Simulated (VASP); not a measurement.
# Ni (Fm-3m) in VASP: single point with PBE

Aim: the single point of Ni with PBE.

Everything below comes from runs of VASP 6.6.1. Logs are shortened: lines on timing, memory, paths and dates and some standing lists are left out, and cuts for length are marked.

## (1) The cell of the first run

Symmetry: Fm-3m, No. 225, cubic system. The conventional cell has a = 3.519 Å, b = 3.519 Å, c = 3.519 Å, α = 90.00°, β = 90.00°, γ = 90.00°. Within 3.3 Å of Ni (site symmetry m-3m) lie 12 Ni at 2.49 Å.

## (2) Single point, PBE, collinear spin, ferromagnetic start

The input, INCAR:

```
PREC = Accurate
ENCUT = 600
EDIFF = 1E-6
ISMEAR = 0
SIGMA = 0.1
LREAL = False
LASPH = True
NELM = 200
ALGO = Normal
ISIF = 2
LWAVE = False
LCHARG = False
ISPIN = 2
MAGMOM = 0.84
LORBIT = 11
LMAXMIX = 4
GGA = PE
NBANDS = 15
GGA_COMPAT = False
```

The input, KPOINTS:

```
Automatic mesh
0
Gamma
  20 20 20
```

The input, POSCAR:

```
Ni
1.0
    0.0000000000      1.7594317702      1.7594317702
    1.7594317702      0.0000000000      1.7594317702
    1.7594317702      1.7594317702      0.0000000000
Ni
1
Direct
    0.0000000000      0.0000000000      0.0000000000
```

Potentials or basis: VASP PAW PBE potentials, release 64 (Ni).

Launch:

```
$ cat potpaw_PBE.64/Ni/POTCAR > POTCAR
$ mpirun -np 1 vasp_std > vasp.out
```

OUTCAR:

```text
PREC = Accurate
   ENCUT = 600
   EDIFF = 1E-6
   ISMEAR = 0
   LREAL = False
   LASPH = True
   NELM = 200
   ISIF = 2
   ISPIN = 2
   LORBIT = 11
   GGA = PE

 ion  position               nearest neighbor table
   1  0.000  0.000  0.000-

  LATTYP: Found a face centered cubic cell.
 ALAT       =     3.5188635404

  Lattice vectors:

 A1 = (   0.0000000000,   1.7594317702,   1.7594317702)
 A2 = (   1.7594317702,   0.0000000000,   1.7594317702)
 A3 = (   1.7594317702,   1.7594317702,   0.0000000000)

Analysis of symmetry for initial positions (statically):
=====================================================================
 Subroutine PRICEL returns:
 Original cell was already a primitive cell.

 Routine SETGRP: Setting up the symmetry group for a
 face centered cubic supercell.

 Subroutine GETGRP returns: Found 48 space group operations
 (whereof 48 operations were pure point group operations)
 out of a pool of 48 trial point group operations.

The static configuration has the point symmetry O_h .

Analysis of symmetry for dynamics (positions and initial velocities):
=====================================================================
 Subroutine PRICEL returns:
 Original cell was already a primitive cell.

 Routine SETGRP: Setting up the symmetry group for a
 face centered cubic supercell.

 Subroutine GETGRP returns: Found 48 space group operations
 (whereof 48 operations were pure point group operations)
 out of a pool of 48 trial point group operations.

The dynamic configuration has the point symmetry O_h .

Analysis of structural, dynamic, and magnetic symmetry:
=====================================================================
 Subroutine PRICEL returns:
 Original cell was already a primitive cell.

 Routine SETGRP: Setting up the symmetry group for a
 face centered cubic supercell.

 Subroutine GETGRP returns: Found 48 space group operations
 (whereof 48 operations were pure point group operations)
 out of a pool of 48 trial point group operations.

The overall configuration has the point symmetry O_h .

 Subroutine INISYM returns: Found 48 space group operations
 (whereof 48 operations are pure point group operations),
 and found     1 'primitive' translations

----------------------------------------------------------------------------------------

                                     Primitive cell

  volume of cell :      10.8930

  direct lattice vectors                    reciprocal lattice vectors
     0.000000000  1.759431770  1.759431770    -0.284182660  0.284182660  0.284182660
     1.759431770  0.000000000  1.759431770     0.284182660 -0.284182660  0.284182660
     1.759431770  1.759431770  0.000000000     0.284182660  0.284182660 -0.284182660

[... 116 lines left out ...]
 maximum number of plane-waves:       380
   NGX =  9   NGY =  9   NGZ =  9

 number of electron      10.0000009 magnetization       0.6275350

 Free energy of the ion-electron system (eV)
  ---------------------------------------------------
  ext. energy  EPLUGINS =         0.00000000
  ---------------------------------------------------
  free energy    TOTEN  =        -5.47482588 eV

  energy without entropy =       -5.46604723  energy(sigma->0) =       -5.47043656

 E-fermi :   9.3602     XC(G=0): -13.2484

 val. band max:        9.3594418317   @ k =  -0.4500   0.5000   0.0500
 cond. band min:       9.3602067797   @ k =   0.4000   0.0000   0.0000
 fundamental gap:      0.0007649480
 Fermi energy:         9.3601678188

 spin component 1

 k-point     1 :       0.0000    0.0000    0.0000
  band No.  band energies     occupation
      1       0.3581      1.00000
      2       6.9245      1.00000
      3       6.9245      1.00000
      4       6.9245      1.00000
      5       8.1014      1.00000
      6       8.1014      1.00000
      7      33.0740      0.00000
      8      36.9247      0.00000
      9      36.9247      0.00000
     10      36.9247      0.00000
     11      39.8573      0.00000
     12      39.8573      0.00000
     13      39.8573      0.00000
     14      42.8272      0.00000
[... 403 lines left out ...]
      4       7.1880      1.00000
      5       8.4304      1.00000
      6       8.7797      1.00000
      7      18.4904      0.00000
      8      31.0315      0.00000
      9      33.3946      0.00000
     10      35.2519      0.00000
     11      37.2336      0.00000
     12      39.0713      0.00000
     13      43.2893      0.00000
     14      49.9642      0.00000
     15      51.5452      0.00000

 [... further k-points ...]

 spin component 2

 k-point     1 :       0.0000    0.0000    0.0000
  band No.  band energies     occupation
      1       0.3214      1.00000
      2       7.6811      1.00000
      3       7.6811      1.00000
      4       7.6811      1.00000
      5       8.6867      1.00000
      6       8.6867      1.00000
      7      32.9089      0.00000
      8      36.9040      0.00000
      9      36.9040      0.00000
     10      36.9040      0.00000
     11      39.9573      0.00000
     12      39.9573      0.00000
     13      39.9573      0.00000
     14      42.7023      0.00000
[... 403 lines left out ...]
      4       7.6997      1.00000
      5       9.1614      0.99753
      6       9.4741      0.05362
      7      18.7335      0.00000
      8      30.9974      0.00000
      9      33.3923      0.00000
     10      35.3548      0.00000
     11      37.2609      0.00000
     12      39.0894      0.00000
     13      43.3508      0.00000
     14      50.0357      0.00000
     15      51.7634      0.00000

 [... further k-points ...]
[... 5 lines left out ...]
  --------------------------------------------------------------------------------------
  -------------------------------------------------------------------------------------
  Total       -0.0106266     -0.0106266     -0.0106266      0.0000000      0.0000000     -0.0000000
  in kB       -1.5629939     -1.5629939     -1.5629939      0.0000000      0.0000000     -0.0000000
  external PRESSURE =      -1.5629939 kB  Pullay stress =       0.0000000 kB

 VOLUME and BASIS-vectors are now :
 -----------------------------------------------------------------------------
  energy-cutoff  :      600.00
  volume of cell :       10.89
      direct lattice vectors                 reciprocal lattice vectors
     0.000000000  1.759431770  1.759431770    -0.284182660  0.284182660  0.284182660
     1.759431770  0.000000000  1.759431770     0.284182660 -0.284182660  0.284182660
     1.759431770  1.759431770  0.000000000     0.284182660  0.284182660 -0.284182660

 POSITION                                       TOTAL-FORCE (eV/Angst)
 -----------------------------------------------------------------------------------
      0.00000      0.00000      0.00000        -0.000000      0.000000     -0.000000
 -----------------------------------------------------------------------------------
    total drift:                                0.000000      0.000000      0.000000

  FREE ENERGIE OF THE ION-ELECTRON SYSTEM (eV)
  ---------------------------------------------------
  free  energy   TOTEN  =        -5.4748258806 eV

  energy  without entropy=       -5.4660472316  energy(sigma->0) =       -5.47043656

 total charge

# of ion       s       p       d       tot
------------------------------------------
    1        0.497   0.497   8.314   9.307

 magnetization (x)

# of ion       s       p       d       tot
------------------------------------------
    1       -0.007  -0.025   0.672   0.640
```

It took 2.3 min on 1 thread of Intel Xeon 8481C, shared host; peak memory 0.19 GiB.

Results:

| Item | Value |
| --- | --- |
| Free energy | -5.4748 eV |
| Pressure | -0.2 GPa |
| Net moment | 0.63 μB per cell |
| Site moments | Ni +0.64 μB |
| Valence electrons inside the program's atomic spheres | Ni 9.31 |
